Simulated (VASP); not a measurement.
# PrBe3Si (Pm-3m) in VASP: notebook, part 2 of 2

VASP 6.6.1. The steps go on from the part before.

## Step 3: Single point, PBE

This run uses another cell than the first one, of 23.32 Å³/atom, 1.443 times its volume.

Input file INCAR:

```
PREC = Accurate
ENCUT = 600
EDIFF = 1E-6
ISMEAR = 0
SIGMA = 0.2
LREAL = False
LASPH = True
NELM = 200
ALGO = Normal
ISIF = 2
LWAVE = False
LCHARG = True
GGA = PE
LELF = True
LVHAR = True
NBANDS = 20
GGA_COMPAT = False
LMAXMIX = 6
```

Input file KPOINTS:

```
Automatic mesh
0
Gamma
  4 4 4
```

Input file POSCAR:

```
PrBe3Si
1.0
    4.8851859449      0.0000000000      0.0000000000
    0.0000000000      4.8851859449      0.0000000000
    0.0000000000      0.0000000000      4.8851859449
Pr Be Si
1 3 1
Direct
    0.5000000000      0.5000000000      0.5000000000
    0.0000000000      0.5000000000      0.5000000000
    0.5000000000      0.0000000000      0.5000000000
    0.5000000000      0.5000000000      0.0000000000
    0.0000000000      0.0000000000      0.0000000000
```

Potentials or basis: VASP PAW PBE potentials, release 64 (Pr, Be, Si).

Launch:

```console
$ cat potpaw_PBE.64/Pr/POTCAR potpaw_PBE.64/Be/POTCAR potpaw_PBE.64/Si/POTCAR > POTCAR
$ mpirun -np 1 vasp_std > vasp.out
```

OUTCAR:

```text
PREC = Accurate
   ENCUT = 600
   EDIFF = 1E-6
   ISMEAR = 0
   LREAL = False
   LASPH = True
   NELM = 200
   ISIF = 2
   GGA = PE

 ion  position               nearest neighbor table
   1  0.500  0.500  0.500-   2 2.44   3 2.44   4 2.44   4 2.44   3 2.44   2 2.44
   2  0.000  0.500  0.500-   1 2.44   1 2.44
   3  0.500  0.000  0.500-   1 2.44   1 2.44
   4  0.500  0.500  0.000-   1 2.44   1 2.44
   5  0.000  0.000  0.000-

  LATTYP: Found a simple cubic cell.
[... 414 lines left out ...]
  Direction    XX          YY          ZZ          XY          YZ          ZX
  --------------------------------------------------------------------------------------
  -------------------------------------------------------------------------------------
  Total       -0.4051910     -0.4051910     -0.4051910     -0.0000000      0.0000000     -0.0000000
  in kB       -5.5683565     -5.5683565     -5.5683565     -0.0000000      0.0000000     -0.0000000
  external PRESSURE =      -5.5683565 kB  Pullay stress =       0.0000000 kB

 VOLUME and BASIS-vectors are now :
 -----------------------------------------------------------------------------
  energy-cutoff  :      600.00
  volume of cell :      116.59
      direct lattice vectors                 reciprocal lattice vectors
     4.885185945  0.000000000  0.000000000     0.204700499  0.000000000  0.000000000
     0.000000000  4.885185945  0.000000000     0.000000000  0.204700499  0.000000000
     0.000000000  0.000000000  4.885185945     0.000000000  0.000000000  0.204700499

 POSITION                                       TOTAL-FORCE (eV/Angst)
 -----------------------------------------------------------------------------------
      2.44259      2.44259      2.44259         0.000000      0.000000      0.000000
      0.00000      2.44259      2.44259         0.000000      0.000000      0.000000
      2.44259      0.00000      2.44259         0.000000      0.000000      0.000000
      2.44259      2.44259      0.00000         0.000000      0.000000      0.000000
      0.00000      0.00000      0.00000         0.000000      0.000000      0.000000
 -----------------------------------------------------------------------------------
    total drift:                                0.000000      0.000000     -0.000000

  FREE ENERGIE OF THE ION-ELECTRON SYSTEM (eV)
  ---------------------------------------------------
  free  energy   TOTEN  =       -10.7479959456 eV

  energy  without entropy=      -10.3640876797  energy(sigma->0) =      -10.55604181
```

stdout:

```text
POSCAR found type information on POSCAR PrBeSi
 POSCAR found :  3 types and       5 ions
 scaLAPACK will be used
 LDA part: xc-table for (Slater+PW92), standard interpolation
 POSCAR, INCAR and KPOINTS ok, starting setup
 FFT: planning ... GRIDC
 FFT: planning ... GRID_SOFT
 FFT: planning ... GRID
 WAVECAR not read
 entering main loop
```

It took 87 s on 1 thread of Intel Xeon 8259CL, shared host; peak memory 0.27 GiB.

Results:

```
Free energy : -10.7480 eV
Pressure    : -0.6 GPa
```

Levels at points of the mesh, in eV from the Fermi level:
| k point | band 7 | band 8 | band 9 | band 10 | band 11 | band 12 | band 13 | band 14 | band 15 | band 16 |
| --- | --- | --- | --- | --- | --- | --- | --- | --- | --- | --- |
| (0.00, 0.00, 0.00) | -1.95 | -1.95 | -0.47 | -0.47 | -0.47 | 0.14 | 0.14 | 0.14 | 0.25 | 0.33 |
| (0.50, 0.00, 0.00) | -1.70 | -0.60 | -0.60 | -0.28 | -0.08 | 0.03 | 0.09 | 0.09 | 0.24 | 0.25 |
| (0.50, 0.50, 0.00) | -2.16 | -2.16 | -0.32 | -0.11 | 0.02 | 0.02 | 0.07 | 0.12 | 0.19 | 0.31 |
| (0.50, 0.50, 0.50) | -2.38 | -2.38 | -0.47 | -0.47 | -0.47 | -0.07 | -0.07 | 0.22 | 0.25 | 0.31 |

Caveat: spin-orbit coupling is left out, which moves the levels of the heavy elements; without U or exact exchange the f levels are misplaced, which can close gaps and shift moments and volumes. Spin polarisation is off, so any magnetic state and its effect on volume and gap are missing.

## Step 4: Single point, PBE

This run uses another cell than the first one, of 24.28 Å³/atom, 1.503 times its volume.

Input file INCAR:

```
SYSTEM = PrBe3Si
PREC = Accurate ; ENCUT = 600
EDIFF = 1E-6 ; ISMEAR = 0
SIGMA = 0.2 ; LREAL = .FALSE.
LASPH = .TRUE. ; NELM = 200
ALGO = Normal ; ISIF = 2
LWAVE = .FALSE. ; LCHARG = .FALSE.
GGA = PE ; NBANDS = 20
GGA_COMPAT = .FALSE. ; LMAXMIX = 6
```

Input file KPOINTS:

```
regular mesh
0
G
  4 4 4
  0 0 0
```

Input file POSCAR:

```
PrBe3Si
1.0
    4.9513020429      0.0000000000      0.0000000000
    0.0000000000      4.9513020429      0.0000000000
    0.0000000000      0.0000000000      4.9513020429
Pr Be Si
1 3 1
Direct
    0.0000000000      0.0000000000      0.0000000000
    0.5000000000      0.0000000000      0.0000000000
    0.0000000000      0.5000000000      0.0000000000
    0.0000000000      0.0000000000      0.5000000000
    0.5000000000      0.5000000000      0.5000000000
```

Launch:

```console
$ cat potpaw_PBE.64/Pr/POTCAR potpaw_PBE.64/Be/POTCAR potpaw_PBE.64/Si/POTCAR > POTCAR
$ mpirun -np 1 vasp_std > vasp.out
```

Run time: 83 s. Hardware: 1 thread of Intel Xeon 8259CL, shared host; peak memory 0.27 GiB.

Results (log left out):

| Property | Result |
| --- | --- |
| Free energy | -10.7194 eV |
| Pressure | -1.2 GPa |

Levels at points of the mesh, in eV from the Fermi level:
```csv
k point,band 7,band 8,band 9,band 10,band 11,band 12,band 13,band 14,band 15,band 16
"(0.00, 0.00, 0.00)",-1.93,-1.93,-0.43,-0.43,-0.43,0.15,0.15,0.15,0.24,0.30
"(0.50, 0.00, 0.00)",-1.70,-0.53,-0.53,-0.39,-0.08,0.05,0.10,0.10,0.22,0.24
"(0.50, 0.50, 0.00)",-2.12,-2.12,-0.30,-0.08,0.02,0.02,0.03,0.12,0.18,0.31
"(0.50, 0.50, 0.50)",-2.24,-2.24,-0.55,-0.55,-0.55,-0.05,-0.05,0.11,0.23,0.30
```

Caveat: spin-orbit coupling is left out, which moves the levels of the heavy elements; without U or exact exchange the f levels are misplaced, which can close gaps and shift moments and volumes.

## Step 5: The runs side by side

| cell | gap on the mesh (eV) | pressure (GPa) |
| --- | --- | --- |
| a = 4.323 Å, 5 atoms | none | -4.0 |
| a = 4.885 Å, 5 atoms | none | -0.6 |
| a = 4.951 Å, 5 atoms | none | -1.2 |

Alike in all rows: task single point; level PBE; potentials or basis VASP PAW PBE potentials, release 64 (Pr, Be, Si); no spin polarisation; k mesh 4 × 4 × 4; cutoff (eV) 600; smearing gaussian 0.2 eV.

Caveats: some runs use coarse meshes; spin-orbit coupling is left out, which moves the levels of the heavy elements; without U or exact exchange the f levels are misplaced, which can close gaps and shift moments and volumes.

Absolute energies hang on the potentials; compare differences alone.
